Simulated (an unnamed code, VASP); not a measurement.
## MnVO2: VASP beside the unnamed code

```
V Mn O
1.0
     4.25750    2.12875    2.12875
     2.12875    4.25750    2.12875
     2.12875    2.12875    4.25750
V Mn O
1 1 2
Direct
  0.00000 0.00000 0.00000
  0.50000 0.50000 0.50000
  0.25000 0.25000 0.25000
  0.75000 0.75000 0.75000
```

Alike in both runs: task single point; functional PBE; k mesh 3 × 3 × 3; collinear spin; Hubbard terms V d U = 4.0 eV, Mn d U = 4.0 eV.

```csv
,VASP,unnamed code
version,VASP 6.6.1,unnamed-code development build
potentials or method,"VASP PAW PBE potentials, release 64 (V_sv, Mn_pv, O), cutoff 600 eV",scalar-relativistic
occupations,"fermi-dirac, width 0.1 eV",fermi-dirac
```

```tsv
	VASP	unnamed code	unnamed code less VASP
net moment per atom (μB)	0.50	0.50	0.000
size of the moment on the site where the two differ most (μB)	4.54	0.82	-3.715
```

Site moments also hang on the region over which each program counts them. The programs project onto different local orbitals, so the same U acts differently, and such runs can settle in different states. The unnamed code's warnings: reached outside group, stability check not made.

The k mesh is coarse, so the values compare programs but aren't converged.
